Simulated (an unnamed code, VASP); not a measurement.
# CdGeAs2: VASP beside the unnamed code

POSCAR

```
CdGeAs2
1.0
   -2.9888745628      2.9888745628      5.6642966801
    2.9888745628     -2.9888745628      5.6642966801
    2.9888745628      2.9888745628     -5.6642966801
Cd As Ge
2 4 2
Direct
    0.5000000000      0.5000000000      0.0000000000
    0.2500000000      0.7500000000      0.5000000000
    0.0962175700      0.1250000000      0.4712175700
    0.3750000000      0.9037824300      0.0287824300
    0.6537824300      0.6250000000      0.5287824300
    0.8750000000      0.3462175700      0.9712175700
    0.7500000000      0.2500000000      0.5000000000
    0.0000000000      0.0000000000      0.0000000000
```

File INCAR.step1:

```
  PREC = Accurate
  ENCUT = 520
  ISMEAR = -1
  SIGMA = 0.05
  LREAL = False
  LASPH = True
  NELM = 60
  NBANDS = 46
  GGA = PE
  ALGO = Normal
  EDIFF = 1E-4
  LWAVE = True
  LCHARG = False
```

File INCAR.step2:

```
  PREC = Accurate
  ENCUT = 520
  EDIFF = 1E-6
  ISMEAR = -1
  SIGMA = 0.05
  LREAL = False
  LASPH = True
  NELM = 60
  ALGO = Normal
  ISIF = 2
  LWAVE = False
  LCHARG = False
  METAGGA = R2SCAN
  LMIXTAU = True
  NBANDS = 46
  ISTART = 1
```

File KPOINTS:

```
Automatic mesh
0
Gamma
  6 6 6
```

Contents of input.yaml:

```yaml
crystal:
  lattice:
    - [-2.9888745628, 2.9888745628, 5.6642966801]
    - [2.9888745628, -2.9888745628, 5.6642966801]
    - [2.9888745628, 2.9888745628, -5.6642966801]
  atoms:
    - { symbol: Cd, position: [0.5, 0.5, 0.0] }
    - { symbol: Cd, position: [0.25, 0.75, 0.5] }
    - { symbol: As, position: [0.09621757, 0.125, 0.47121757] }
    - { symbol: As, position: [0.375, 0.90378243, 0.02878243] }
    - { symbol: As, position: [0.65378243, 0.625, 0.52878243] }
    - { symbol: As, position: [0.875, 0.34621757, 0.97121757] }
    - { symbol: Ge, position: [0.75, 0.25, 0.5] }
    - { symbol: Ge, position: [0.0, 0.0, 0.0] }
hamiltonian:
  xc: r2scan
  pseudopotentials: { kind: paw }
kpoints:
  mp_grid: { grid: [6, 6, 6] }
  band_path:
    path:
      - [[0.0, 0.0, 0.0], [0.0, 0.0, 0.5], [-0.1392173611, 0.1392173611, 0.5], [-0.3196086806, 0.3196086806, 0.3196086806], [0.0, 0.0, 0.0], [0.5, 0.5, -0.5], [0.3196086806, 0.6803913194, -0.3196086806], [0.0, 0.5, 0.0], [0.25, 0.25, 0.25], [0.5, 0.5, -0.1392173611], [0.5, 0.5, -0.5]]
      - [[0.0, 0.0, 0.5], [0.25, 0.25, 0.25]]
    npoints: 10
scf:
  occupations: { method: fermi_dirac, width: 0.05 }
  n_extra_bands: 20
output:
  forces: true
  stress: true
  eigenvalues: true
  fatbands: false
  write_density: true
  write_potential: true
  elf: true
  volumetric_format: npy
```

Alike in both runs: functional r2SCAN; k mesh 6 × 6 × 6; occupations fermi-dirac, width 0.05 eV; no spin polarisation.

```csv
,VASP,unnamed code
version,VASP 6.6.1,unnamed code
potentials or method,"VASP PAW PBE potentials, release 64 (Cd, As, Ge_d)",unnamed-code PAW
plane-wave cutoff (eV),520,500
valence electrons in the cell,72,128
task,single point,band structure
```

```tsv
	VASP	unnamed code	unnamed code less VASP
gap on the k mesh at the Fermi level (eV)	0.08	0.10	+0.019
least direct gap on the mesh (eV)	0.08	0.10	+0.019
pressure (GPa)	0.1	-0.1	-0.15
traceless stress, the component that is largest in VASP (GPa)	-0.08	-0.08	-0.002
rms of the force components (eV/Å)	0.002	0.004	+0.0021
```

VASP's potentials were made for PBE, not for r2SCAN. Atom by atom the forces differ by 0.002 eV/Å (rms over components). VASP's potentials hold 72 valence electrons a cell and the unnamed code's 128, so a difference there can come from the potentials and not from the codes.

How long it took:

- unnamed code: 66 s of wall time on 4 threads of an Arm Neoverse V2, started by `dft run input.yaml --threads 4 --pin off --max-ram 11264MiB --backend cpu --events-out ev --progress --plain --runs-dir out`.

Each time is that of a single run on a host shared with other jobs, which can slow it. A time includes anything else that the run computed. The unnamed code was a development build.
